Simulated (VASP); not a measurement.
# Ag (Fm-3m) in VASP: single point with LDA

Aim: the single point of Ag with LDA.

Program: VASP 6.6.1. These are calculated values, not measurements. Logs are shortened: lines on timing, memory, paths and dates and some standing lists are left out, and cuts for length are marked.

## Step 1: The cell of the first run

Symmetry: Fm-3m, No. 225, cubic system. The conventional cell has a = 4.002 Å, b = 4.002 Å, c = 4.002 Å, α = 90.00°, β = 90.00°, γ = 90.00°. Ag (site symmetry m-3m) has 12 Ag at 2.83 Å within 3.7 Å.

## Step 2: Single point, LDA

Input file INCAR:

```
PREC     = Accurate       # precision mode
ENCUT    = 500            # plane-wave cutoff, eV
EDIFF    = 1E-6           # SCF threshold, eV
ISMEAR   = 0              # smearing method
SIGMA    = 0.1            # smearing width, eV
LREAL    = F              # projectors in reciprocal space
LASPH    = T              # aspherical terms in the spheres
NELM     = 120            # most SCF steps
ALGO     = Normal         # electronic algorithm
ISIF     = 2              # what is computed and relaxed
LWAVE    = F              # write WAVECAR
LCHARG   = T              # write CHGCAR
GGA      = CA             # functional
LELF     = T              # ELF
LVHAR    = T            
NBANDS   = 12             # bands
GGA_COMPAT= F
```

Input file KPOINTS:

```
Automatic mesh
0
Gamma
  18 18 18
```

Input file POSCAR:

```
Ag
1.0
    0.0000000000      2.0009107566      2.0009107566
    2.0009107566      0.0000000000      2.0009107566
    2.0009107566      2.0009107566      0.0000000000
Ag
1
Direct
    0.0000000000      0.0000000000      0.0000000000
```

Potentials or basis: VASP PAW LDA potentials, release 64 (Ag).

On the command line:

```sh
> cat potpaw_LDA.64/Ag/POTCAR > POTCAR
> mpirun -np 1 vasp_std > vasp.out
```

OUTCAR:

```text
PREC = Accurate
   ENCUT = 500
   EDIFF = 1E-6
   ISMEAR = 0
   LREAL = F
   LASPH = T
   NELM = 120
   ISIF = 2
   GGA = CA

 ion  position               nearest neighbor table
   1  0.000  0.000  0.000-

  LATTYP: Found a face centered cubic cell.
 ALAT       =     4.0018215132

  Lattice vectors:

 A1 = (   0.0000000000,   2.0009107566,   2.0009107566)
 A2 = (   2.0009107566,   0.0000000000,   2.0009107566)
 A3 = (   2.0009107566,   2.0009107566,   0.0000000000)

Analysis of symmetry for initial positions (statically):
=====================================================================
 Subroutine PRICEL returns:
 Original cell was already a primitive cell.

 Routine SETGRP: Setting up the symmetry group for a
 face centered cubic supercell.

 Subroutine GETGRP returns: Found 48 space group operations
 (whereof 48 operations were pure point group operations)
 out of a pool of 48 trial point group operations.

The static configuration has the point symmetry O_h .

Analysis of symmetry for dynamics (positions and initial velocities):
=====================================================================
 Subroutine PRICEL returns:
 Original cell was already a primitive cell.

 Routine SETGRP: Setting up the symmetry group for a
 face centered cubic supercell.

 Subroutine GETGRP returns: Found 48 space group operations
 (whereof 48 operations were pure point group operations)
 out of a pool of 48 trial point group operations.

The dynamic configuration has the point symmetry O_h .

 Subroutine INISYM returns: Found 48 space group operations
 (whereof 48 operations are pure point group operations),
 and found     1 'primitive' translations

----------------------------------------------------------------------------------------

                                     Primitive cell

  volume of cell :      16.0219

  direct lattice vectors                    reciprocal lattice vectors
     0.000000000  2.000910757  2.000910757    -0.249886207  0.249886207  0.249886207
     2.000910757  0.000000000  2.000910757     0.249886207 -0.249886207  0.249886207
     2.000910757  2.000910757  0.000000000     0.249886207  0.249886207 -0.249886207

  length of vectors
     2.829715129  2.829715129  2.829715129     0.432815607  0.432815607  0.432815607

  position of ions in fractional coordinates (direct lattice)
     0.000000000  0.000000000  0.000000000

  ion indices of the primitive-cell ions
   primitive index   ion index
                 1           1

----------------------------------------------------------------------------------------

 KPOINTS: Automatic mesh

Automatic generation of k-mesh.
 Grid dimensions read from file:
 generate k-points for:   18   18   18

 Generating k-lattice:

  Cartesian coordinates                     Fractional coordinates (reciprocal lattice)
    -0.013882567  0.013882567  0.013882567     0.055555556  0.000000000  0.000000000
     0.013882567 -0.013882567  0.013882567     0.000000000  0.055555556  0.000000000
     0.013882567  0.013882567 -0.013882567     0.000000000  0.000000000  0.055555556

  Length of vectors
     0.024045312  0.024045312  0.024045312

  Shift w.r.t. Gamma in fractional coordinates (k-lattice)
     0.000000000  0.000000000  0.000000000

 Subroutine IBZKPT returns following result:
 ===========================================

 Found    195 irreducible k-points:

 Following reciprocal coordinates:
            Coordinates               Weight
  0.000000  0.000000  0.000000      1.000000
  0.055556  0.000000  0.000000      8.000000
  0.111111  0.000000  0.000000      8.000000
  0.166667  0.000000  0.000000      8.000000
  0.222222  0.000000  0.000000      8.000000
  0.277778  0.000000  0.000000      8.000000
[... 16 lines left out ...]
 -0.277778  0.055556  0.000000     24.000000
 -0.222222  0.055556  0.000000     24.000000
 [... further k-points ...]
   k-points           NKPTS =    195   k-points in BZ     NKDIM =    195   number of bands    NBANDS=     12
   number of dos      NEDOS =    301   number of ions     NIONS =      1
   total plane-waves  NPLWV =  13824
   dimension x,y,z NGX =    24 NGY =   24 NGZ =   24
   dimension x,y,z NGXF=    48 NGYF=   48 NGZF=   48
   ions per type =               1
   NGX,Y,Z   is equivalent  to a cutoff of  14.10, 14.10, 14.10 a.u.
   NGXF,Y,Z  is equivalent  to a cutoff of  28.20, 28.20, 28.20 a.u.
 SYSTEM =  unknown system
   PREC   = accura    normal or accurate (medium, high low for compatibility)
   ISTART =      0    job   : 0-new  1-cont  2-samecut
   ICHARG =      2    charge: 1-file 2-atom 10-const
   ISPIN  =      1    spin polarized calculation?
   LNONCOLLINEAR =      F non collinear calculations
   LSORBIT =      F    spin-orbit coupling
   LASPH  =      T    aspherical Exc in radial PAW
   ENCUT  =  500.0 eV  36.75 Ry    6.06 a.u.   5.16  5.16  5.16*2*pi/ulx,y,z
   NELM   =    120;   NELMIN=  2; NELMDL= -5     # of ELM steps
   EDIFF  = 0.1E-05   stopping-criterion for ELM
   LREAL  =      F    real-space projection
   EDIFFG = 0.1E-04   stopping-criterion for IOM
   NSW    =      0    number of steps for IOM
   IBRION =     -1    ionic relax: 0-MD 1-quasi-New 2-CG
   NFREE  =      0    steps in history (QN), initial steepest desc. (CG)
   ISIF   =      2    stress and relaxation
   ISYM   =      2    0-nonsym 1-usesym 2-fastsym
   POTIM  = 0.5000    time-step for ionic-motion
   TEBEG  =    0.0;   TEEND  =   0.0 temperature during run
   PSTRESS=    0.0 pullay stress
   NELECT =      11.0000    total number of electrons
   NUPDOWN=      -1.0000    fix difference up-down
   EMIN   =  10.00;   EMAX   =-10.00  energy-range for DOS
   EFERMI =   0.00;   METHOD = LEGACY
   ISMEAR =     0;   SIGMA  =   0.10  broadening in eV -4-tet -1-fermi 0-gaus
   EFERMI_NEDOS =   21; number of points for ismear=-14 and -15
   IALGO  =     38    algorithm
   IMIX   =      4    mixing-type and parameters
     AMIX     =   0.40;   BMIX     =  1.00
     AMIX_MAG =   1.60;   BMIX_MAG =  1.00
  volume/ion in A,a.u.               =      16.02       108.12
  Fermi-wavevector in a.u.,A,eV,Ry     =   1.444224  2.729188 28.378815  2.085784
  Thomas-Fermi vector in A             =   2.562543
   LORBIT       =      0    0 simple, 1 ext, 2 COOP (PROOUT), +10 PAW based schemes
   GGA     = CA    functional components
   LHFCALC =     F    Hartree Fock is set to
   AEXX    =    0.0000 exact exchange contribution
   IVDW    =     0    specifies the selected vdW correction
   LEPSILON=     F    determine dielectric tensor
   LRPA    =     F    only Hartree local field effects (RPA)
 non-spin polarized calculation
 Gauss-broadening in eV      SIGMA  =   0.10
  energy-cutoff  :      500.00
  volume of cell :       16.02
 maximum number of plane-waves:       419
 NGX is ok and might be reduce to    24

 number of electron      11.0000002 magnetization

 Free energy of the ion-electron system (eV)
  ---------------------------------------------------
  ext. energy  EPLUGINS =         0.00000000
  ---------------------------------------------------
  free energy    TOTEN  =        -3.78480376 eV

  energy without entropy =       -3.78384929  energy(sigma->0) =       -3.78432652

 E-fermi :   9.0317     XC(G=0): -12.9527

 val. band max:        8.9947419682   @ k =   0.5000   0.2778   0.1111
 cond. band min:       9.1867041273   @ k =   0.5000   0.1111   0.0000
 fundamental gap:      0.1919621591
 Fermi energy:         9.0316505066

 k-point     1 :       0.0000    0.0000    0.0000
  band No.  band energies     occupation
      1       0.7558      2.00000
      2       4.0455      2.00000
      3       4.0455      2.00000
      4       4.0455      2.00000
      5       5.2223      2.00000
      6       5.2223      2.00000
      7      25.1895      0.00000
      8      29.0670      0.00000
      9      29.0670      0.00000
     10      29.0670      0.00000
     11      34.2451      0.00000
     12      35.6679      0.00000

 k-point     2 :       0.0556    0.0000    0.0000
  band No.  band energies     occupation
      1       0.8577      2.00000
      2       4.0193      2.00000
      3       4.0757      2.00000
      4       4.0757      2.00000
      5       5.2100      2.00000
      6       5.2100      2.00000
      7      25.2365      0.00000
      8      28.2466      0.00000
      9      29.1305      0.00000
     10      29.1305      0.00000
     11      34.4418      0.00000
     12      35.5018      0.00000

 k-point     3 :       0.1111    0.0000    0.0000
  band No.  band energies     occupation
      1       1.1521      2.00000
      2       3.9571      2.00000
      3       4.1544      2.00000
      4       4.1544      2.00000
      5       5.1856      2.00000
      6       5.1856      2.00000
      7      25.1356      0.00000
      8      26.7642      0.00000
      9      29.2957      0.00000
     10      29.2957      0.00000
     11      33.5252      0.00000
     12      34.9687      0.00000

 k-point     4 :       0.1667    0.0000    0.0000
  band No.  band energies     occupation
      1       1.5935      2.00000
      2       3.9182      2.00000
      3       4.2422      2.00000
      4       4.2422      2.00000
      5       5.1885      2.00000
      6       5.1885      2.00000
      7      23.8108      0.00000
      8      26.1976      0.00000
      9      29.4798      0.00000
     10      29.4798      0.00000
     11      32.6556      0.00000
     12      34.1309      0.00000

 k-point     5 :       0.2222    0.0000    0.0000
  band No.  band energies     occupation
      1       2.0557      2.00000
      2       4.0448      2.00000
      3       4.2805      2.00000
      4       4.2805      2.00000
      5       5.2746      2.00000
      6       5.2746      2.00000
      7      21.7389      0.00000
      8      26.0460      0.00000
      9      29.5213      0.00000
     10      29.5213      0.00000
     11      32.4131      0.00000
     12      33.2882      0.00000
[... 228 lines left out ...]
      1       2.3652      2.00000
      2       4.0465      2.00000
      3       4.1124      2.00000
      4       5.7232      2.00000
      5       5.8767      2.00000
      6       7.4636      2.00000
      7      14.8474      0.00000
      8      24.6119      0.00000
      9      26.8040      0.00000
     10      28.1457      0.00000
     11      32.8302      0.00000
     12      33.0325      0.00000

 k-point    22 :      -0.3333    0.0556    0.0000
  band No.  band energies     occupation
      1       2.4257      2.00000
      2       4.1225      2.00000
      3       4.1815      2.00000
      4       5.3123      2.00000
      5       5.6363      2.00000
      6       6.4846      2.00000
      7      16.7785      0.00000
      8      24.9157      0.00000
      9      27.1666      0.00000
     10      29.1422      0.00000
     11      32.5595      0.00000
     12      32.6068      0.00000

 k-point    23 :      -0.2778    0.0556    0.0000
  band No.  band energies     occupation
      1       2.4355      2.00000
      2       4.1907      2.00000
      3       4.2636      2.00000
      4       4.6469      2.00000
      5       5.3763      2.00000
      6       5.9010      2.00000
      7      18.8948      0.00000
      8      25.2867      0.00000
      9      27.7140      0.00000
     10      30.3119      0.00000
     11      31.9231      0.00000
     12      32.2576      0.00000

 k-point    24 :      -0.2222    0.0556    0.0000
  band No.  band energies     occupation
      1       2.2584      2.00000
      2       4.0184      2.00000
      3       4.3208      2.00000
      4       4.3275      2.00000
      5       5.1613      2.00000
      6       5.5665      2.00000
      7      21.0797      0.00000
      8      25.6245      0.00000
      9      28.2660      0.00000
     10      31.0230      0.00000
     11      31.3671      0.00000
     12      32.4962      0.00000

 [... further k-points ...]

------------------------ aborting loop because EDIFF is reached ----------------------------------------

  FORCE on cell =-STRESS in cart. coord.  units (eV):
  Direction    XX          YY          ZZ          XY          YZ          ZX
  --------------------------------------------------------------------------------------
  -------------------------------------------------------------------------------------
  Total        0.0190678      0.0190678      0.0190678     -0.0000000      0.0000000     -0.0000000
  in kB        1.9067679      1.9067679      1.9067679     -0.0000000      0.0000000     -0.0000000
  external PRESSURE =       1.9067679 kB  Pullay stress =       0.0000000 kB

 VOLUME and BASIS-vectors are now :
 -----------------------------------------------------------------------------
  energy-cutoff  :      500.00
  volume of cell :       16.02
      direct lattice vectors                 reciprocal lattice vectors
     0.000000000  2.000910757  2.000910757    -0.249886207  0.249886207  0.249886207
     2.000910757  0.000000000  2.000910757     0.249886207 -0.249886207  0.249886207
     2.000910757  2.000910757  0.000000000     0.249886207  0.249886207 -0.249886207

 POSITION                                       TOTAL-FORCE (eV/Angst)
 -----------------------------------------------------------------------------------
      0.00000      0.00000      0.00000        -0.000000      0.000000     -0.000000
 -----------------------------------------------------------------------------------
    total drift:                               -0.000000      0.000000      0.000000

  FREE ENERGIE OF THE ION-ELECTRON SYSTEM (eV)
  ---------------------------------------------------
  free  energy   TOTEN  =        -3.7848037560 eV

  energy  without entropy=       -3.7838492878  energy(sigma->0) =       -3.78432652
```

Wall time 15 s (1 thread of Intel Xeon (Emerald Rapids), shared host); peak memory 0.15 GiB.

What came out:

| Quantity | Value |
| --- | --- |
| Free energy | -3.7848 eV |
| Pressure | 0.2 GPa |
| Band gap on the k mesh | zero (an odd number of electrons rules out a gap without spin polarisation) |

Levels at points of the mesh, in eV from the Fermi level:
```tsv
k point	band 2	band 3	band 4	band 5	band 6	band 7	band 8	band 9	band 10	band 11
(0.00, 0.00, 0.00)	-4.99	-4.99	-4.99	-3.81	-3.81	16.16	20.04	20.04	20.04	25.21
(0.50, 0.00, 0.00)	-5.01	-5.01	-2.91	-2.91	-0.59	3.96	15.42	18.39	18.39	23.81
(0.50, 0.50, 0.00)	-6.67	-2.94	-2.68	-2.68	1.50	7.24	10.90	10.90	18.04	18.12
```

The gap in the log of VASP goes by the Fermi energy; the results here count the filled bands.